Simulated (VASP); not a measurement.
A run of VASP 6.6.1 is set up as follows.

Contents of POSCAR:

```
GaP
1.0
   -0.0216483149      2.7028567649      2.7028567649
    2.7028567649     -0.0216483149      2.7028567649
    2.7028567649      2.7028567649     -0.0216483149
Ga P
1 1
Direct
   -0.0005933801     -0.0005933801     -0.0005933801
    0.2505933801      0.2505933801      0.2505933801
```

INCAR.step1

```
ALGO = Normal
EDIFF = 1E-5
ENCUT = 400
GGA = PE
GGA_COMPAT = F
ISIF = 2
ISMEAR = 0
LASPH = T
LCHARG = F
LREAL = F
LWAVE = T
NBANDS = 16
NELM = 120
PREC = Accurate
SIGMA = 0.01
```

File INCAR.step2:

```
ALGO = Normal
EDIFF = 1E-6
ENCUT = 400
GGA = PE
GGA_COMPAT = F
HFSCREEN = 0.2079
ISIF = 2
ISMEAR = 0
ISTART = 1
LASPH = T
LCHARG = F
LHFCALC = T
LREAL = F
LWAVE = F
NBANDS = 16
NELM = 120
PREC = Accurate
PRECFOCK = Normal
SIGMA = 0.01
```

KPOINTS

```
k-points
0
Gamma
  6 6 6
```

Potentials or basis: VASP PAW PBE potentials, release 64 (Ga_d, P).

Launch:

```console
$ cat potpaw_PBE.64/Ga_d/POTCAR potpaw_PBE.64/P/POTCAR > POTCAR
$ cp INCAR.step1 INCAR
$ mpirun -np 1 vasp_std > vasp.out
$ cp INCAR.step2 INCAR
$ mpirun -np 1 vasp_std > vasp.out
```

Question: What does it give for the pressure?

Answer: 1.5 GPa.

Question: What does it give for the largest force?

Answer: 0.004 eV/Å.

Question: What does it give for the band gap on the k mesh?

Answer: 2.18 eV (least direct gap 2.84 eV).

Stress tensor (GPa, compression positive):
```
1.51 0.58 0.58
0.58 1.51 0.58
0.58 0.58 1.51
```

Caveat: the PAW data sets were made with another functional, which shifts forces and pressure a little. A k mesh can miss the band edges.

Time and hardware: the HSE06 single point behind this (2 atoms in its input) took 41 min of wall time on one MPI rank of AMD EPYC 7R13 (Zen 3). The host was shared with other jobs, which can slow a run.
